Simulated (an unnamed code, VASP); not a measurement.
## One calculation of Se, two programs

Contents of INCAR:

```
ALGO = Fast ; EDIFF = 1E-6
ENCUT = 520 ; GGA = PS
ISIF = 2 ; ISMEAR = 0
LASPH = True ; LCHARG = False
LREAL = False ; LWAVE = False
NBANDS = 20 ; NELM = 100
PREC = Accurate ; SIGMA = 0.1
```

Contents of KPOINTS:

```
k-points
0
Gamma
  8 8 14
```

POSCAR

```
Se
1.0
    5.9552044624      0.0000000000      0.0000000000
    0.0000000000      5.9552044624      0.0000000000
    0.0000000000      0.0000000000      3.1896620379
Se
4
Direct
    0.8908633781      0.8908633781      0.5000000000
    0.1091366219      0.1091366219      0.5000000000
    0.3908633781      0.6091366219      0.0000000000
    0.6091366219      0.3908633781      0.0000000000
```

Input for the unnamed code:

```yaml
crystal:
  lattice:
    - [5.9552044624, 0.0, 0.0]
    - [0.0, 5.9552044624, 0.0]
    - [0.0, 0.0, 3.1896620379]
  atoms:
    - { symbol: Se, position: [0.8908633781, 0.8908633781, 0.5] }
    - { symbol: Se, position: [0.1091366219, 0.1091366219, 0.5] }
    - { symbol: Se, position: [0.3908633781, 0.6091366219, 0.0] }
    - { symbol: Se, position: [0.6091366219, 0.3908633781, 0.0] }
basis:
  ecutwfc: 420
kpoints:
  mp_grid: { grid: [8, 8, 14] }
hamiltonian:
  xc: pbesol
scf:
  occupations: { method: gaussian, width: 0.1 }
output:
  forces: true
  stress: true
  eigenvalues: true
  populations: true
```

Alike in both runs: task single point; functional PBEsol; k mesh 8 × 8 × 14; occupations gaussian, width 0.1 eV; no spin polarisation.

|  | VASP | unnamed code |
| --- | --- | --- |
| version | VASP 6.6.1 | unnamed code |
| potentials or method | VASP PAW PBE potentials, release 64 (Se) | scalar-relativistic, plane waves, PAW |
| plane-wave cutoff (eV) | 520 | 420 |
| valence electrons in the cell | 24 | 64 |

The unnamed code gave:

```
gap on the k mesh at the Fermi level (eV)                     : none
pressure (GPa)                                                : 24.9
traceless stress, the component that is largest in VASP (GPa) : -27.75
rms of the force components (eV/Å)                            : 8.907
```

Task: Which values does VASP return?

Result: gap on the k mesh at the Fermi level (eV): none; pressure (GPa): 26.1; traceless stress, the component that is largest in VASP (GPa): -28.85; rms of the force components (eV/Å): 9.282.

VASP's potentials were made for PBE, not for PBEsol. Atom by atom the forces differ by 0.375 eV/Å (rms over components). A gap of «none» marks a metal or a gap that the smearing closes. VASP's potentials hold 24 valence electrons a cell and the unnamed code's 64, so a difference there can come from the potentials and not from the codes.

Run times:

|  | unnamed code | VASP |
| --- | --- | --- |
| wall time | 16 s | not given |
| run on | 1 thread | 1 core |
| processor | not recorded | virtual AMD Turin |
| launch command | `dft run input.yaml --threads 1 --pin off --max-ram 1331MiB --backend cpu --events-out ev --progress --plain --runs-dir out` | `mpirun -np 1 vasp_std > vasp.out` |

Each time is that of a single run on a host shared with other jobs, which can slow it. A run may also have computed things that aren't shown. The unnamed code was a development build.
